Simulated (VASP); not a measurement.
Here is a VASP 6.6.1 calculation.

INCAR

```
PREC = Accurate
ENCUT = 520
EDIFF = 1E-6
ISMEAR = 0
SIGMA = 0.15
LREAL = F
LASPH = T
NELM = 60
ALGO = Normal
ISIF = 2
LWAVE = F
LCHARG = F
GGA = PS
NBANDS = 36
```

File KPOINTS:

```
regular mesh
0
Gamma
  8 8 14
```

The input POSCAR:

```
Ni3O4
1.0
    2.9242323582     -3.9238236797      0.0000000000
    2.9242323582      3.9238236797      0.0000000000
    0.0000000000      0.0000000000      2.7618466579
Ni O
3 4
Direct
    0.5000000000      0.0000000000      0.5000000000
    0.0000000000      0.5000000000      0.5000000000
    0.0000000000      0.0000000000      0.0000000000
    0.7878888826      0.7878888826      0.5000000000
    0.2121111174      0.2121111174      0.5000000000
    0.2371644473      0.7628355527      0.0000000000
    0.7628355527      0.2371644473      0.0000000000
```

Potentials or basis: VASP PAW PBE potentials, release 64 (Ni, O).

Launch:

```sh
$ cat potpaw_PBE.64/Ni/POTCAR potpaw_PBE.64/O/POTCAR > POTCAR
$ mpirun -np 1 vasp_std > vasp.out
```

(1) Predict the band gap on the k mesh.

(2) Estimate the largest force.

(3) What does it give for the pressure?

Answers

(1) zero (bands 27 and 28 overlap by 0.40 eV).

(2) 0.432 eV/Å.

(3) 8.0 GPa.

Caveat: the cell differs from its parent crystal (strain +0.000 along x and y, -0.030 along z); the cell stands under pressure; the PAW data sets were made with another functional, which shifts forces and pressure a little; the run has no spin polarisation; semilocal functionals often make such compounds metallic where correlation or magnetic order opens a gap, which also shifts bond lengths.

The PBEsol single point behind this (7 atoms in its input) took 3.2 min on one MPI rank of Intel Xeon 6975P-C (Granite Rapids). The host was shared, so the time is rough.
